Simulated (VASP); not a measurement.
# Ru8N in VASP: a series of runs, part 2 of 2

VASP 6.6.1. Earlier steps stand in the parts before.

## Step 3: Single point, PBE+D3(BJ)

Input file INCAR:

```
SYSTEM = Ru8N
PREC     = Accurate       ! precision mode
ENCUT    = 520            ! plane-wave cutoff, eV
EDIFF    = 1E-6           ! SCF threshold, eV
ISMEAR   = 0              ! smearing method
SIGMA    = 0.1            ! smearing width, eV
LREAL    = .False.        ! projectors in reciprocal space
LASPH    = .True.         ! aspherical terms in the spheres
NELM     = 120            ! most SCF steps
ALGO     = Normal         ! electronic algorithm
ISIF     = 2              ! what is computed and relaxed
LWAVE    = .False.        ! write WAVECAR
LCHARG   = .False.        ! write CHGCAR
LDIPOL   = .True.       
IDIPOL   = 3            
DIPOL    = 0.5 0.5 0.317
GGA      = PE             ! functional
IVDW     = 12             ! dispersion correction
NBANDS   = 132            ! bands
GGA_COMPAT= .False.      
NELMDL   = -8
```

Input file KPOINTS:

```
Automatic mesh
0
Gamma
  6 6 1
  0 0 0
```

Input file POSCAR:

```
Ru8N
1.0
    5.3951895594      0.0000000000      0.0000000000
   -2.6975947797      4.6723712167      0.0000000000
    0.0000000000      0.0000000000     25.0383144398
Ru N
16 2
Direct
    0.3333333333      0.1666666667      0.1597551628
    0.3333333333      0.6666666667      0.1597551628
    0.8333333333      0.1666666667      0.1597551628
    0.8333333333      0.6666666667      0.1597551628
    0.1666666667      0.3333333333      0.2449409688
    0.1666666667      0.8333333333      0.2449409688
    0.6666666667      0.3333333333      0.2449409688
    0.6666666667      0.8333333333      0.2449409688
    0.3333333333      0.1666666667      0.3299719610
    0.3333333333      0.6666666667      0.3299719610
    0.8333333333      0.1666666667      0.3299719610
    0.8333333333      0.6666666667      0.3299719610
    0.1666666667      0.3333333333      0.4128997766
    0.1666666667      0.8333333333      0.4128997766
    0.6666666667      0.3333333333      0.4128997766
    0.6666666667      0.8333333333      0.4128997766
    0.2500000000      0.5000000000      0.5327161488
    0.2500000000      0.5000000000      0.5766488185
```

Potentials or basis: VASP PAW PBE potentials, release 64 (Ru_pv, N).

Started as:

```
cat potpaw_PBE.64/Ru_pv/POTCAR potpaw_PBE.64/N/POTCAR > POTCAR
mpirun -np 1 vasp_std > vasp.out
```

OUTCAR:

```text
SYSTEM = Ru8N
   PREC = Accurate
   ENCUT = 520
   EDIFF = 1E-6
   ISMEAR = 0
   LREAL = .False.
   LASPH = .True.
   NELM = 120
   ISIF = 2
   GGA = PE
   IVDW = 12
   NELMDL = -8
 IVDW          = 12

 ion  position               nearest neighbor table
   1  0.333  0.167  0.160-   5 2.64   7 2.64   6 2.64   3 2.70   3 2.70   2 2.70   2 2.70   4 2.70
                             4 2.70
   2  0.333  0.667  0.160-   6 2.64   8 2.64   5 2.64   4 2.70   4 2.70   3 2.70   1 2.70   1 2.70
                             3 2.70
   3  0.833  0.167  0.160-   7 2.64   5 2.64   8 2.64   1 2.70   1 2.70   2 2.70   4 2.70   4 2.70
                             2 2.70
   4  0.833  0.667  0.160-   8 2.64   6 2.64   7 2.64   2 2.70   2 2.70   1 2.70   3 2.70   3 2.70
                             1 2.70
   5  0.167  0.333  0.245-   9 2.64  11 2.64  10 2.64   1 2.64   3 2.64   2 2.64   7 2.70   7 2.70
                             6 2.70   6 2.70   8 2.70   8 2.70
   6  0.167  0.833  0.245-  10 2.64  12 2.64   9 2.64   2 2.64   4 2.64   1 2.64   8 2.70   8 2.70
                             7 2.70   5 2.70   5 2.70   7 2.70
[... 1951 lines left out ...]
    128       2.3713      0.00000
    129       2.3917      0.00000
 [bands above 129 left out]

------------------------ aborting loop because EDIFF is reached ----------------------------------------

 vacuum level on the upper side and lower side of the slab       (xc-potential included)        -0.307         0.014

 Edisp (eV)   -7.57868

 E8    (eV) :    -3.5549

  FORCE on cell =-STRESS in cart. coord.  units (eV):
  Direction    XX          YY          ZZ          XY          YZ          ZX
  --------------------------------------------------------------------------------------
  -------------------------------------------------------------------------------------
  Total     -11.67226   -11.69997    -1.83337     0.00000    -0.23271     0.00000
  in kB     -29.62895   -29.69931    -4.65385     0.00000    -0.59070     0.00000
  external pressure =      -21.33 kB  Pullay stress =        0.00 kB

 VOLUME and BASIS-vectors are now :
 -----------------------------------------------------------------------------
  energy-cutoff  :      520.00
  volume of cell :      631.17
      direct lattice vectors                 reciprocal lattice vectors
     5.395189559  0.000000000  0.000000000     0.185350299  0.107012045  0.000000000
    -2.697594780  4.672371217  0.000000000     0.000000000  0.214024090  0.000000000
     0.000000000  0.000000000 25.038314440     0.000000000  0.000000000  0.039938791

 POSITION                                       TOTAL-FORCE (eV/Angst)
 -----------------------------------------------------------------------------------
      1.34880      0.77873      4.00000         0.016090      0.002469      0.511812
     -0.00000      3.11491      4.00000         0.000000      0.006047      0.532343
      4.04639      0.77873      4.00000        -0.016090      0.002469      0.511812
      2.69759      3.11491      4.00000        -0.000000     -0.012244      0.508288
      0.00000      1.55746      6.13291        -0.000000     -0.004990     -0.521209
     -1.34880      3.89364      6.13291        -0.010038     -0.001172     -0.536667
[... 10 lines left out ...]
      0.00000      2.33619     13.33831        -0.000000     -0.120394     -2.227072
      0.00000      2.33619     14.43831        -0.000000      0.033157      2.269511
 -----------------------------------------------------------------------------------
    total drift:                                0.000000      0.000047     -0.000574

  FREE ENERGIE OF THE ION-ELECTRON SYSTEM (eV)
  ---------------------------------------------------
  free  energy   TOTEN  =      -163.5126056658 eV

  energy  without entropy=     -163.4149681408  energy(sigma->0) =     -163.46378690

 vacuum level on the upper side and lower side of the slab         6.177         6.507
```

stdout:

```text
POSCAR found type information on POSCAR RuN
 POSCAR found :  2 types and      18 ions
 scaLAPACK will be used
 -----------------------------------------------------------------------------
|                                                                             |
|                                                                             |
|     You have a (more or less) 'large supercell' and for larger cells it     |
|     might be more efficient to use real-space projection operators.         |
|     Therefore, try LREAL= Auto in the INCAR file.                           |
|     Mind: For very accurate calculation, you might also keep the            |
|     reciprocal projection scheme (i.e. LREAL=.FALSE.).                      |
|                                                                             |
 -----------------------------------------------------------------------------

 LDA part: xc-table for (Slater+PW92), standard interpolation
 POSCAR, INCAR and KPOINTS ok, starting setup
 FFT: planning ... GRIDC
 FFT: planning ... GRID_SOFT
 FFT: planning ... GRID
 WAVECAR not read
 entering main loop
```

Wall time 2 h (1 thread of Oxide Virtual Turin-like, shared host); peak memory 1.1 GiB.

Results:

```yaml
Free_energy: -163.5126 eV
Largest_force: 2.270 eV/Å
Band_gap_on_the_k_mesh: zero (bands 117 and 118 overlap by 1.25 eV)
Dispersion_energy_per_atom: -0.421 eV
```

Forces on the atoms (eV/Å):
```
Ru   0.016  0.002  0.512
Ru   0.000  0.006  0.532
Ru  -0.016  0.002  0.512
Ru   0.000 -0.012  0.508
Ru   0.000 -0.005 -0.521
Ru  -0.010 -0.001 -0.537
Ru   0.000  0.015 -0.522
Ru   0.010 -0.001 -0.537
Ru   0.059 -0.028  0.063
Ru   0.000  0.067 -0.066
Ru  -0.059 -0.028  0.063
Ru   0.000 -0.019 -0.074
Ru   0.000 -0.004  0.144
Ru  -0.057  0.052 -0.048
Ru   0.000 -0.011 -0.024
Ru   0.057  0.052 -0.048
N    0.000 -0.120 -2.227
N    0.000  0.033  2.270
```

Caveat: the standard files for N, O and F lose accuracy on very short bonds.
